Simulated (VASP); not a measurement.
Wanted: the native input for a VASP 6.6.1 run.

| Item | Value |
| --- | --- |
| Task | single point |
| Functional | PBE |
| Potentials or basis | VASP PAW PBE potentials, release 64 (Sn_d, O) |
| Cutoff | 520 eV |
| k mesh | 6 × 6 × 8 |
| Occupations | gaussian, width 0.05 eV |
| Spin | no spin polarisation |
| Dipole correction | no |
| Further INCAR settings | ALGO = Normal; EDIFF = 1e-06; NBANDS = 35 |

The structure of SnO2 lies in POSCAR:

```
SnO2
1.0
    4.9405222631      0.0000000000      0.0000000000
    0.0000000000      4.9405362667      0.0000000000
    0.0000000000      0.0000000000      3.0866914697
Sn O
2 4
Direct
    0.5000000000      0.5000000000      0.5000000000
    0.0000000000      0.0000000000      0.0000000000
    0.3065724414      0.3066303347      0.0000000000
    0.8065724414      0.1933696653      0.5000000000
    0.1934275586      0.8066303347      0.5000000000
    0.6934275586      0.6933696653      0.0000000000
```

One way to write it, as run:

INCAR

```
SYSTEM = SnO2
PREC = Accurate
ENCUT = 520
EDIFF = 1E-6
ISMEAR = 0
SIGMA = 0.05
LREAL = .False.
LASPH = .True.
NELM = 60
ALGO = Normal
ISIF = 2
LWAVE = .False.
LCHARG = .True.
GGA = PE
LELF = .True.
LVHAR = .True.
NBANDS = 35
```

KPOINTS

```
Automatic mesh
0
Gamma
  6 6 8
  0 0 0
```

Potentials or basis: VASP PAW PBE potentials, release 64 (Sn_d, O).

Command:

```bash
$ cat potpaw_PBE.64/Sn_d/POTCAR potpaw_PBE.64/O/POTCAR > POTCAR
$ mpirun -np 1 vasp_std > vasp.out
```

Results of the run:

```
Pressure               : 4.3 GPa
Largest force          : 0.182 eV/Å
Band gap on the k mesh : 0.97 eV
```

Caveat: the stress differs along the axes, from -1 to 15 GPa; spin-orbit coupling is left out, which moves the levels of the heavy elements.

Run time: 83 s on 1 thread of Intel(R) Xeon(R) 6975P-C (Granite Rapids), with other jobs on the host, peak memory 0.29 GiB.
